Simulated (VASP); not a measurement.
A run of VASP 6.6.1:

Contents of INCAR:

```
SYSTEM = Te2Mo
PREC = Accurate ; ENCUT = 400
EDIFF = 1E-6 ; ISMEAR = 0
SIGMA = 0.1 ; LREAL = .False.
LASPH = .True. ; NELM = 120
ALGO = Normal ; ISIF = 2
LWAVE = .False. ; LCHARG = .False.
LDIPOL = .True. ; IDIPOL = 3
DIPOL = 0.5 0.5 0.500 ; GGA = PE
NBANDS = 20 ; GGA_COMPAT = .False.
NELMDL = -8
```

The input KPOINTS:

```
regular mesh
0
Gamma
  6 6 1
  0 0 0
```

POSCAR

```
Te2Mo
1.0
    3.5845920000      0.0000000000      0.0000000000
   -1.7922960000      3.1043480000      0.0000000000
    0.0000000000      0.0000000000     18.0000000000
Mo Te
1 2
Direct
    0.3333333300      0.6666666700      0.5000000000
    0.6666666700      0.3333333300      0.5976796100
    0.6666666700      0.3333333300      0.4023203900
```

Potentials or basis: VASP PAW PBE potentials, release 64 (Mo_sv, Te).

Launch:

```bash
$ cat potpaw_PBE.64/Mo_sv/POTCAR potpaw_PBE.64/Te/POTCAR > POTCAR
$ mpirun -np 1 vasp_std > vasp.out
```

Hardware: 1 thread of AMD EPYC 9R45 96-Core Processor (Zen 5) (shared host).

Question: Estimate the wall time of this run.

Answer: It took 24 s on 1 thread of AMD EPYC 9R45 96-Core Processor (Zen 5) (shared host), peak memory 0.2 GiB. Counts: scf iterations 24, k points 7.
